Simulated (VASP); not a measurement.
Write the native input for VASP 6.6.1 that does the following.

```
Task                   : single point
Functional             : PBEsol
Potentials or basis    : VASP PAW PBE potentials, release 64 (Ge_d, Cd, Br, Se)
Cutoff                 : 410 eV
k mesh                 : 4 × 2 × 2
Occupations            : fermi-dirac, width 0.1 eV
Spin                   : no spin polarisation
Dipole correction      : no
Further INCAR settings : ALGO = Normal; EDIFF = 1e-06; NBANDS = 56
```

The structure of CdGeSe2Br lies in POSCAR:

```
CdGeSe2Br
1.0
   -0.0000001500      3.9535190000      0.0000000000
    6.5060580800     -1.9767592500      0.0000000000
    0.1882220000      0.0000000000     -9.7145230000
Ge Cd Br Se
2 2 2 4
Direct
    0.2211713265      0.5516139820      0.3032452546
    0.7331164571      0.4142010933      0.6848919911
   -0.0156940589      0.0035731412     -0.0016632829
   -0.0114414660      0.0047385370      0.5095886849
    0.3839178496      0.7340572772      0.9267395836
    0.6009322215      0.2744466506      0.0635645209
    0.3757410592      0.7289129501      0.5419880111
    0.6710638213      0.2973799504      0.4472318404
    0.9647533196      0.8388869708      0.2704986133
    0.0534680266      0.1620702466      0.7496975405
```

One way to write it, as run:

INCAR

```
SYSTEM = CdGeSe2Br
  ALGO = Normal
  EDIFF = 1E-6
  ENCUT = 410
  GGA = PS
  GGA_COMPAT = .False.
  ISIF = 2
  ISMEAR = -1
  LASPH = .True.
  LCHARG = .False.
  LREAL = .False.
  LWAVE = .False.
  NBANDS = 56
  NELM = 120
  PREC = Accurate
  SIGMA = 0.1
```

KPOINTS

```
k-points
0
Gamma
  4 2 2
  0 0 0
```

Potentials or basis: VASP PAW PBE potentials, release 64 (Ge_d, Cd, Br, Se).

Run with:

```bash
$ cat potpaw_PBE.64/Ge_d/POTCAR potpaw_PBE.64/Cd/POTCAR potpaw_PBE.64/Br/POTCAR potpaw_PBE.64/Se/POTCAR > POTCAR
$ mpirun -np 1 vasp_std > vasp.out
```

Results of the run:

- Pressure: 1.1 GPa
- Largest force: 1.353 eV/Å
- Band gap on the k mesh: zero (bands 45 and 46 overlap by 0.35 eV)

Caveat: the k points lie up to 0.48 Å⁻¹ apart; the PAW data sets were made with another functional, which shifts forces and pressure a little.

Run time: 2.2 min on 1 thread of Intel(R) Xeon(R) Processor (Emerald Rapids), with other jobs on the host, peak memory 0.34 GiB.
